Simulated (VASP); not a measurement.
SrO: relaxation of cell and atoms with LDA

Crystal: SrO.

```
CELL_PARAMETERS angstrom
0.00000 2.56500 2.56500
2.56500 0.00000 2.56500
2.56500 2.56500 0.00000
ATOMIC_POSITIONS crystal
Sr 0.00000 0.00000 0.00000
O 0.50000 0.50000 0.50000
```

```json
{"Program": "VASP 6.6.1", "Task": "relaxation of cell and atoms", "Functional": "LDA", "Potentials or basis": "VASP PAW LDA potentials, release 64 (Sr_sv, O)", "Cutoff": "600 eV", "k mesh": "8 × 8 × 8", "Occupations": "gaussian, width 0.02 eV", "Spin": "no spin polarisation", "Dipole correction": "no", "Further INCAR settings": "ALGO = Normal; EDIFF = 1e-07; IBRION = 2; EDIFFG = -0.002; NSW = 100; ISIF = 3"}
```

| Property | Result |
| --- | --- |
| Relaxed volume | 16.34 Å³/atom |
| Relaxed cell | a = 3.589 Å, b = 3.589 Å, c = 3.589 Å, α = 60.00°, β = 60.00°, γ = 60.00° |
| Space group after relaxing (to 0.1 Å) | Fm-3m (No. 225) |
| Energy gained by relaxing | 5.3 meV/atom |
| Ionic steps | 3 |
| Pressure after relaxing | 0.0 GPa |
| Band gap on the k mesh | 3.07 eV (least direct gap 3.12 eV) |

The path:
```csv
step,energy change (eV),largest force (eV/Å),pressure (GPa),volume (Å³)
1,0.0000,0.0000,-3.09,33.75
2,-0.0080,0.0000,1.67,32.19
3,-0.0106,0.0000,0.00,32.69
```

Final structure:
```
Sr O
1.0
     0.00000    2.53780    2.53780
     2.53780    0.00000    2.53780
     2.53780    2.53780    0.00000
Sr O
1 1
Cartesian
  0.0000 0.0000 0.0000
  2.5378 2.5378 2.5378
```

Levels at points of the mesh, in eV from the valence-band top:
| k point | band 5 | band 6 | band 7 | band 8 | band 9 | band 10 | band 11 | band 12 |
| --- | --- | --- | --- | --- | --- | --- | --- | --- |
| (0.00, 0.00, 0.00) | -13.64 | 0.00 | 0.00 | 0.00 | 4.08 | 6.19 | 6.19 | 6.19 |
| (0.50, 0.00, 0.00) | -12.32 | -2.32 | -1.24 | -1.24 | 6.61 | 8.58 | 9.03 | 9.03 |
| (0.50, 0.50, 0.00) | -14.07 | -0.35 | -0.05 | -0.05 | 3.07 | 8.06 | 10.45 | 10.52 |

Wall time 58 s on 1 thread of Intel(R) Xeon(R) Processor (Emerald Rapids), on a shared host, peak memory 0.16 GiB.

A k mesh can miss the band edges.
